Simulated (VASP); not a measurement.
# ScGa2N3 (P-3m1) in VASP: relaxation of cell and atoms with PBE

Aim: the relaxation of cell and atoms of ScGa2N3 with PBE.

Everything below comes from runs of VASP 6.6.1. Logs are shortened: lines on timing, memory, paths and dates and some standing lists are left out, and cuts for length are marked.

## 1. The cell of the first run

The structure is trigonal, space group P-3m1 (No. 164). The conventional cell has a = 3.350 Å, b = 3.350 Å, c = 8.000 Å, α = 90.00°, β = 90.00°, γ = 120.00°. Sc (site symmetry -3m) has 6 N at 2.30 Å within 3.0 Å. Ga (site symmetry 3m) has 4 N at 1.96 to 2.09 Å and 3 Ga at 2.51 Å within 2.6 Å. N (site symmetry 3m) has 1 Ga at 1.96 Å and 3 Sc at 2.30 Å within 2.6 Å. Within 2.8 Å of N (site symmetry -3m) lie 6 Ga at 2.09 Å.

## 2. Relaxation of cell and atoms, PBE

The input, INCAR:

```
SYSTEM = ScGa2N3
PREC = Accurate
ENCUT = 600
EDIFF = 1E-7
ISMEAR = 0
SIGMA = 0.15
LREAL = .False.
LASPH = .True.
NELM = 120
ALGO = Normal
ISIF = 3
LWAVE = .False.
LCHARG = .False.
GGA = PE
IBRION = 2
NSW = 36
EDIFFG = -0.08
GGA_COMPAT = .False.
NELMIN = 4
```

The input, KPOINTS:

```
Automatic mesh
0
Gamma
  4 4 2
  0 0 0
```

The input, POSCAR:

```
ScGa2N3
1.0
    3.3500000000      0.0000000000      0.0000000000
   -1.6750000000      2.9011851000      0.0000000000
    0.0000000000      0.0000000000      8.0000000000
Sc Ga N
1 2 3
Direct
    0.0000000000      0.0000000000      0.0000000000
    0.3333333300      0.6666666700      0.4000000000
    0.6666666700      0.3333333300      0.6000000000
    0.3333333300      0.6666666700      0.1550000000
    0.6666666700      0.3333333300      0.8450000000
    0.0000000000      0.0000000000      0.5000000000
```

Potentials or basis: VASP PAW PBE potentials, release 64 (Sc_sv, Ga_d, N).

Launch:

```bash
$ cat potpaw_PBE.64/Sc_sv/POTCAR potpaw_PBE.64/Ga_d/POTCAR potpaw_PBE.64/N/POTCAR > POTCAR
$ mpirun -np 1 vasp_std > vasp.out
```

OUTCAR:

```text
SYSTEM = ScGa2N3
   PREC = Accurate
   ENCUT = 600
   EDIFF = 1E-7
   ISMEAR = 0
   LREAL = .False.
   LASPH = .True.
   NELM = 120
   ISIF = 3
   GGA = PE
   IBRION = 2
   NSW = 36
   EDIFFG = -0.08
   NELMIN = 4

 ion  position               nearest neighbor table
   1  0.000  0.000  0.000-   4 2.30   5 2.30   4 2.30   5 2.30   5 2.30   4 2.30
   2  0.333  0.667  0.400-   4 1.96   6 2.09   6 2.09   6 2.09   3 2.51   3 2.51   3 2.51
   3  0.667  0.333  0.600-   5 1.96   6 2.09   6 2.09   6 2.09   2 2.51   2 2.51   2 2.51
   4  0.333  0.667  0.155-   2 1.96   1 2.30   1 2.30   1 2.30
   5  0.667  0.333  0.845-   3 1.96   1 2.30   1 2.30   1 2.30
   6  0.000  0.000  0.500-   2 2.09   3 2.09   2 2.09   3 2.09   3 2.09   2 2.09

  LATTYP: Found a hexagonal cell.
 ALAT       =     3.3500000000
 C/A-ratio  =     2.3880597015

  Lattice vectors:

 A1 = (   3.3500000000,   0.0000000000,   0.0000000000)
 A2 = (  -1.6750000000,   2.9011851000,   0.0000000000)
 A3 = (   0.0000000000,   0.0000000000,   8.0000000000)

Analysis of symmetry for initial positions (statically):
=====================================================================
 Subroutine PRICEL returns:
 Original cell was already a primitive cell.

 Routine SETGRP: Setting up the symmetry group for a
 hexagonal supercell.

 Subroutine GETGRP returns: Found 12 space group operations
 (whereof 12 operations were pure point group operations)
 out of a pool of 24 trial point group operations.

The static configuration has the point symmetry D_3d.

Analysis of symmetry for dynamics (positions and initial velocities):
=====================================================================
 Subroutine PRICEL returns:
 Original cell was already a primitive cell.

 Routine SETGRP: Setting up the symmetry group for a
 hexagonal supercell.

 Subroutine GETGRP returns: Found 12 space group operations
 (whereof 12 operations were pure point group operations)
 out of a pool of 24 trial point group operations.

The dynamic configuration has the point symmetry D_3d.

 Subroutine INISYM returns: Found 12 space group operations
 (whereof 12 operations are pure point group operations),
 and found     1 'primitive' translations

----------------------------------------------------------------------------------------

                                     Primitive cell

  volume of cell :      77.7518

  direct lattice vectors                    reciprocal lattice vectors
     3.350000000  0.000000000  0.000000000     0.298507463  0.172343364  0.000000000
    -1.675000000  2.901185100  0.000000000     0.000000000  0.344686728  0.000000000
[... 83 lines left out ...]
   ISYM   =      2    0-nonsym 1-usesym 2-fastsym
   POTIM  = 0.5000    time-step for ionic-motion
   TEBEG  =    0.0;   TEEND  =   0.0 temperature during run
   PSTRESS=    0.0 pullay stress
   NELECT =      52.0000    total number of electrons
   NUPDOWN=      -1.0000    fix difference up-down
   EMIN   =  10.00;   EMAX   =-10.00  energy-range for DOS
   EFERMI =   0.00;   METHOD = LEGACY
   ISMEAR =     0;   SIGMA  =   0.15  broadening in eV -4-tet -1-fermi 0-gaus
   EFERMI_NEDOS =   21; number of points for ismear=-14 and -15
   IALGO  =     38    algorithm
   IMIX   =      4    mixing-type and parameters
     AMIX     =   0.40;   BMIX     =  1.00
     AMIX_MAG =   1.60;   BMIX_MAG =  1.00
  volume/ion in A,a.u.               =      12.96        87.45
  Fermi-wavevector in a.u.,A,eV,Ry     =   1.431658  2.705441 27.887098  2.049644
  Thomas-Fermi vector in A             =   2.551370
   LORBIT       =      0    0 simple, 1 ext, 2 COOP (PROOUT), +10 PAW based schemes
   GGA     = PE    functional components
   LHFCALC =     F    Hartree Fock is set to
   AEXX    =    0.0000 exact exchange contribution
   IVDW    =     0    specifies the selected vdW correction
   LEPSILON=     F    determine dielectric tensor
   LRPA    =     F    only Hartree local field effects (RPA)
 conjugate gradient relaxation of ions
 non-spin polarized calculation
 Gauss-broadening in eV      SIGMA  =   0.15
  energy-cutoff  :      600.00
  volume of cell :       77.75
 maximum number of plane-waves:      2648
 NGX is ok and might be reduce to    28

--------------------------------------- Ionic step        1  -------------------------------------------

 number of electron      52.0000009 magnetization

 Free energy of the ion-electron system (eV)
  ---------------------------------------------------
  ext. energy  EPLUGINS =         0.00000000
  ---------------------------------------------------
  free energy    TOTEN  =       -37.39584545 eV

  energy without entropy =      -37.34564280  energy(sigma->0) =      -37.37074412

------------------------ aborting loop because EDIFF is reached ----------------------------------------

  FORCE on cell =-STRESS in cart. coord.  units (eV):
  Direction    XX          YY          ZZ          XY          YZ          ZX
  --------------------------------------------------------------------------------------
  -------------------------------------------------------------------------------------
  Total        3.1543492      3.1543492     -5.2809523      0.0000000      0.0000000     -0.0000000
  in kB       64.9995150     64.9995148   -108.8209703      0.0000000      0.0000000     -0.0000000
  external PRESSURE =       7.0593532 kB  Pullay stress =       0.0000000 kB
[... 101 lines left out ...]
  FREE ENERGIE OF THE ION-ELECTRON SYSTEM (eV)
  ---------------------------------------------------
  free  energy   TOTEN  =       -38.5497574650 eV

  energy  without entropy=      -38.5310950255  energy(sigma->0) =      -38.54042625

[... ionic steps 4 to 9 ...]

--------------------------------------- Ionic step       10  -------------------------------------------

 number of electron      51.9999999 magnetization

------------------------ aborting loop because EDIFF is reached ----------------------------------------
[... 75 lines left out ...]
--------------------------------------- Ionic step       12  -------------------------------------------

 number of electron      51.9999999 magnetization

 Free energy of the ion-electron system (eV)
  ---------------------------------------------------
  ext. energy  EPLUGINS =         0.00000000
  ---------------------------------------------------
  free energy    TOTEN  =       -39.36700716 eV

  energy without entropy =      -39.35689088  energy(sigma->0) =      -39.36194902

 E-fermi :   5.4089     XC(G=0): -11.2405

 val. band max:        5.3645597915   @ k =   0.0000   0.0000   0.5000
 cond. band min:       5.4569354385   @ k =   0.0000   0.0000   0.0000
 fundamental gap:      0.0923756470
 Fermi energy:         5.4089030572

 k-point     1 :       0.0000    0.0000    0.0000
  band No.  band energies     occupation
      1     -42.7049      2.00000
      2     -21.4259      2.00000
      3     -21.1811      2.00000
      4     -21.1811      2.00000
      5     -11.5464      2.00000
      6     -10.6334      2.00000
[... 294 lines left out ...]
  FREE ENERGIE OF THE ION-ELECTRON SYSTEM (eV)
  ---------------------------------------------------
  free  energy   TOTEN  =       -39.3670071587 eV

  energy  without entropy=      -39.3568908775  energy(sigma->0) =      -39.36194902

 reached required accuracy - stopping structural energy minimisation
```

OSZICAR:

```text
N       E                     dE             d eps       ncg     rms          rms(c)
DAV:   1     0.597601609195E+03    0.59760E+03   -0.27137E+04   510   0.289E+03
DAV:   2     0.663171704230E+02   -0.53128E+03   -0.52340E+03   496   0.715E+02
DAV:   3    -0.398458209152E+02   -0.10616E+03   -0.10389E+03   696   0.231E+02
[... 139 lines left out ...]
DAV:   3    -0.393670143399E+02    0.35385E-04   -0.15242E-04   688   0.115E-01    0.228E-02
DAV:   4    -0.393670081545E+02    0.61855E-05   -0.23125E-05   678   0.649E-02    0.901E-03
DAV:   5    -0.393670072202E+02    0.93420E-06   -0.60737E-06   636   0.208E-02    0.350E-03
DAV:   6    -0.393670071741E+02    0.46178E-07   -0.13622E-06   631   0.950E-03    0.175E-03
DAV:   7    -0.393670071587E+02    0.15324E-07   -0.25689E-07   507   0.461E-03
  12 F= -.39367007E+02 E0= -.39361949E+02  d E =-.127529E-02
```

It took 4.9 min on 1 thread of Intel Xeon (Emerald Rapids), shared host; peak memory 0.24 GiB.

Results:

| Quantity | Value |
| --- | --- |
| Free energy | -39.3670 eV |
| Relaxed volume | 12.67 Å³/atom |
| Relaxed cell | a = 3.287 Å, b = 3.287 Å, c = 8.121 Å, α = 90.00°, β = 90.00°, γ = 120.00° |
| Space group after relaxing (to 0.1 Å) | P-3m1 (No. 164) |
| Energy gained by relaxing | 328.5 meV/atom |
| Ionic steps | 12 |
| Pressure after relaxing | 0.4 GPa |
| Largest force after relaxing | 0.074 eV/Å |
| Band gap on the k mesh | zero (bands 26 and 27 overlap by 0.09 eV) |

Forces on the atoms (eV/Å):
```
Sc   0.000  0.000  0.000
Ga   0.000  0.000  0.074
Ga   0.000  0.000 -0.074
N    0.000  0.000 -0.001
N    0.000  0.000  0.001
N    0.000  0.000  0.000
```

Step by step:
```csv
step,energy change (eV),largest force (eV/Å),pressure (GPa),volume (Å³)
1,0.0000,5.7375,0.71,77.75
2,-0.1850,8.8888,8.59,78.27
3,-1.1539,2.4778,-0.35,78.08
4,-1.8584,0.7934,-2.52,77.89
5,-1.9472,0.4951,-2.78,77.77
6,-1.9479,0.4618,-2.78,77.76
7,-1.9196,1.2983,3.16,75.22
8,-1.9656,0.1422,-0.66,76.75
9,-1.9699,0.1865,0.18,76.11
10,-1.9699,0.1909,0.21,76.09
11,-1.9710,0.1199,0.41,75.98
12,-1.9712,0.0742,0.35,76.01
```

Final structure:
```
Sc Ga N
1.0
     3.28749    0.00000    0.00000
    -1.64374    2.84705    0.00000
     0.00000    0.00000    8.12096
Sc Ga N
1 2 3
Direct
  0.00000 0.00000 0.00000
  0.33333 0.66667 0.35732
  0.66667 0.33333 0.64268
  0.33333 0.66667 0.13864
  0.66667 0.33333 0.86136
  0.00000 0.00000 0.50000
```

Caveat: the k points lie up to 0.55 Å⁻¹ apart in the final cell; semilocal functionals underestimate gaps, and a narrow one can read as zero; the relaxation stopped at a loose force limit of 0.08 eV/Å, so its end isn't a converged minimum.

The gap in the log of VASP goes by the Fermi energy; the results here count the filled bands.